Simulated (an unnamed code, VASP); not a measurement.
# One calculation of CdSe, two programs

POSCAR

```
CdSe
1.0
    0.0000000000      2.9487709945      2.9487709945
    2.9487709945      0.0000000000      2.9487709945
    2.9487709945      2.9487709945      0.0000000000
Cd Se
1 1
Direct
    0.0000000000      0.0000000000      0.0000000000
    0.7500000000      0.7500000000      0.7500000000
```

INCAR.step1

```
SYSTEM = CdSe
  ALGO = Normal
  EDIFF = 1E-5
  ENCUT = 550
  GGA = PE
  GGA_COMPAT = .FALSE.
  ISMEAR = 0
  LASPH = .TRUE.
  LCHARG = .FALSE.
  LREAL = .FALSE.
  LWAVE = .TRUE.
  NBANDS = 16
  NELM = 120
  PREC = Accurate
  SIGMA = 0.01
```

File INCAR.step2:

```
SYSTEM = CdSe
  ALGO = Normal
  EDIFF = 1E-6
  ENCUT = 550
  GGA_COMPAT = .FALSE.
  ISIF = 2
  ISMEAR = 0
  ISTART = 1
  LASPH = .TRUE.
  LCHARG = .FALSE.
  LMIXTAU = .TRUE.
  LREAL = .FALSE.
  LWAVE = .FALSE.
  METAGGA = R2SCAN
  NBANDS = 16
  NELM = 120
  PREC = Accurate
  SIGMA = 0.01
```

The input KPOINTS:

```
k-points
0
G
  8 8 8
  0 0 0
```

Input for the unnamed code:

```yaml
crystal:
  lattice:
    - [0.0, 2.9487709945, 2.9487709945]
    - [2.9487709945, 0.0, 2.9487709945]
    - [2.9487709945, 2.9487709945, 0.0]
  atoms:
    - { symbol: Cd, position: [0.0, 0.0, 0.0] }
    - { symbol: Se, position: [0.75, 0.75, 0.75] }
kpoints:
  mp_grid: { grid: [8, 8, 8] }
  band_path:
    path:
      - [0.0, 0.0, 0.0]
      - [-0.5, -0.5, 0.0]
      - [-0.375, -0.375, 0.25]
      - [-0.375, 0.0, 0.375]
      - [0.0, 0.0, 0.5]
      - [-0.5, -0.25, 0.25]
    npoints: 1
hamiltonian:
  xc: r2scan
scf:
  occupations: { method: fixed }
  n_extra_bands: 4
output:
  forces: true
  stress: true
  eigenvalues: true
  write_density: true
  write_potential: true
  elf: true
  volumetric_format: npy
```

Change from the starting cell: hydrostatic strain -3.9%.

Alike in both runs: task single point; functional r2SCAN; k mesh 8 × 8 × 8; no spin polarisation.

|  | VASP | unnamed code |
| --- | --- | --- |
| version | VASP 6.6.1 | unnamed code |
| potentials or method | VASP PAW PBE potentials, release 64 (Cd, Se) | plane waves, PAW |
| plane-wave cutoff (eV) | 550 | 500 |
| occupations | gaussian, width 0.01 eV | fixed |
| valence electrons in the cell | 18 | 36 |

```csv
,VASP,unnamed code,unnamed code less VASP
gap on the k mesh at the Fermi level (eV),1.29,1.30,+0.004
pressure (GPa),8.3,7.9,-0.40
```

VASP's potentials were made for PBE, not for r2SCAN. VASP's potentials hold 18 valence electrons a cell and the unnamed code's 36, so a difference there can come from the potentials and not from the codes.

How long it took:

- unnamed code: 2.9 s of wall time on 4 threads of an Arm Neoverse V1, started by `dft run input.yaml --threads 4 --pin off --max-ram 4608MiB --backend cpu --events-out ev --progress --plain --runs-dir out`.

Each run was timed once on a shared host, so it is rough. A run may also have computed things that aren't shown. The unnamed code was a development build.
